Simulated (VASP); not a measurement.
TaAs3:

```
Ta As
1.0
     3.07088    1.77298    3.33732
    -3.07088    1.77298    3.33732
     0.00000   -3.54595    3.33732
Ta As
1 3
Cartesian
  0.0000 0.0000 5.0060
  0.0000 1.7730 3.3373
  -1.5354 -0.8865 3.3373
  1.5354 -0.8865 3.3373
```

The cell was generated, and may not be a known phase.

```yaml
Program: VASP 6.6.1
Task: relaxation of cell and atoms
Functional: PBE
Potentials_or_basis: VASP PAW PBE potentials, release 64 (Ta_pv, As)
Cutoff: 500 eV
k_mesh: 4 × 4 × 4
Occupations: gaussian, width 0.2 eV
Spin: no spin polarisation
```

At the start: pressure 9.0 GPa; volume 27.26 Å³/atom.

Question: How do energy, volume and symmetry change on relaxing?

Answer: Over 11 steps the energy falls by 109.6 meV/atom and the volume is 28.85 Å³/atom (+5.9 %); space group R-3m (No. 166, to 0.1 Å) before and after.

Step by step:
```tsv
step	energy change (eV)	largest force (eV/Å)	pressure (GPa)	volume (Å³)
1	0.0000	0.0000	8.99	109.02
2	-0.0094	0.0000	-6.64	134.89
3	-0.3370	0.0000	-0.49	121.13
4	-0.3372	0.0000	-0.34	120.88
5	-0.3616	0.0000	-0.42	120.28
6	-0.4200	0.0000	-0.69	118.30
7	-0.3677	0.0000	-0.78	113.62
8	-0.4335	0.0000	-0.79	117.24
9	-0.4350	0.0000	-0.81	116.83
10	-0.4172	0.0000	2.17	111.94
11	-0.4384	0.0000	-0.01	115.41
```

Final structure:
```
Ta As
1.0
     2.98245    1.72192    3.74541
    -2.98245    1.72192    3.74541
     0.00000   -3.44383    3.74541
Ta As
1 3
Direct
  0.50000 0.50000 0.50000
  0.50000 0.50000 0.00000
  0.00000 0.50000 0.50000
  0.50000 0.00000 0.50000
```

Time and hardware: the PBE cell relaxation behind this (4 atoms in its input) took 4.7 min of wall time on one MPI rank of Intel Xeon (Emerald Rapids). Command: `mpirun -np 1 vasp_std > vasp.out`. The host was shared, so the time is rough.
